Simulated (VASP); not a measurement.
Write the native input for VASP 6.6.1 that does the following.

```yaml
Task: single point
Functional: PBE
Potentials_or_basis: VASP PAW PBE potentials, release 64 (Li_sv, Ta_sv_GW, O)
Cutoff: 880 eV
k_mesh: 6 × 6 × 6
Occupations: gaussian, width 0.02 eV
Spin: no spin polarisation
Dipole_correction: no
Further_INCAR_settings: ALGO = Normal; EDIFF = 1e-06; NBANDS = 45
```

The structure of LiTaO3 lies in POSCAR:

```
LiTaO3
1.0
    2.5954004662      1.4984551578      4.6404812906
   -2.5954004662      1.4984551578      4.6404812906
    0.0000000000     -2.9969103157      4.6404812905
Li Ta O
2 2 6
Direct
    0.2817513901      0.2817513901      0.2817513901
    0.7817513901      0.7817513901      0.7817513901
    0.9997629825      0.9997629825      0.9997629825
    0.4997629825      0.4997629825      0.4997629825
    0.8620890432      0.6183048390      0.2262907304
    0.3620890432      0.7262907304      0.1183048390
    0.7262907304      0.1183048390      0.3620890432
    0.1183048390      0.3620890432      0.7262907304
    0.2262907304      0.8620890432      0.6183048390
    0.6183048390      0.2262907304      0.8620890432
```

One way to write it, as run:

INCAR

```
PREC = Accurate
ENCUT = 880
EDIFF = 1E-6
ISMEAR = 0
SIGMA = 0.02
LREAL = F
LASPH = T
NELM = 120
ALGO = Normal
ISIF = 2
LWAVE = F
LCHARG = T
GGA = PE
LELF = T
LVHAR = T
NBANDS = 45
GGA_COMPAT = F
```

KPOINTS

```
regular mesh
0
Gamma
  6 6 6
```

Potentials or basis: VASP PAW PBE potentials, release 64 (Li_sv, Ta_sv_GW, O).

Command:

```console
$ cat potpaw_PBE.64/Li_sv/POTCAR potpaw_PBE.64/Ta_sv_GW/POTCAR potpaw_PBE.64/O/POTCAR > POTCAR
$ mpirun -np 1 vasp_std > vasp.out
```

It gave:

- Pressure: 0.3 GPa
- Largest force: 0.068 eV/Å
- Band gap on the k mesh: 3.79 eV (least direct gap 3.81 eV)

Caveat: spin-orbit coupling is left out, which moves the levels of the heavy elements.

Wall time 8.4 min on 1 thread of Intel(R) Xeon(R) 6975P-C (Granite Rapids), on a shared host, peak memory 0.55 GiB.
